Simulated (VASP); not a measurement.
Set up this calculation in VASP 6.6.1, as the native input.

```yaml
Task: single point
Functional: PBE
Potentials_or_basis: VASP PAW PBE potentials, release 64 (Mg, F)
Cutoff: 600 eV
k_mesh: 6 × 6 × 6
Occupations: gaussian, width 0.1 eV
Spin: no spin polarisation
Dipole_correction: no
Further_INCAR_settings: ALGO = Normal; EDIFF = 1e-06; NBANDS = 15
```

The structure of MgF2 lies in POSCAR:

```
MgF2
1.0
    0.0000000000      2.4992184201      2.4992184201
    2.4992184201      0.0000000000      2.4992184201
    2.4992184201      2.4992184201      0.0000000000
Mg F
1 2
Direct
    0.0000000000      0.0000000000      0.0000000000
    0.2500000000      0.2500000000      0.2500000000
    0.7500000000      0.7500000000      0.7500000000
```

One way to write it, as run:

INCAR

```
ALGO     = Normal         # electronic algorithm
EDIFF    = 1E-6           # SCF threshold, eV
ENCUT    = 600            # plane-wave cutoff, eV
GGA      = PE             # functional
GGA_COMPAT= False        
ISIF     = 2              # what is computed and relaxed
ISMEAR   = 0              # smearing method
LASPH    = True           # aspherical terms in the spheres
LCHARG   = False          # write CHGCAR
LREAL    = False          # projectors in reciprocal space
LWAVE    = False          # write WAVECAR
NBANDS   = 15             # bands
NELM     = 120            # most SCF steps
PREC     = Accurate       # precision mode
SIGMA    = 0.1            # smearing width, eV
```

KPOINTS

```
k-points
0
Gamma
  6 6 6
```

Potentials or basis: VASP PAW PBE potentials, release 64 (Mg, F).

The run is started by

```sh
$ cat potpaw_PBE.64/Mg/POTCAR potpaw_PBE.64/F/POTCAR > POTCAR
$ mpirun -np 1 vasp_std > vasp.out
```

It gave:

```json
{
  "Pressure": "-1.1 GPa",
  "Band gap on the k mesh": "6.15 eV, indirect (least direct gap 6.78 eV)"
}
```

Run time: 15 s on 1 thread of Intel(R) Xeon(R) Platinum 8375C CPU @ 2.90GHz (Ice Lake), with other jobs on the host, peak memory 0.15 GiB.
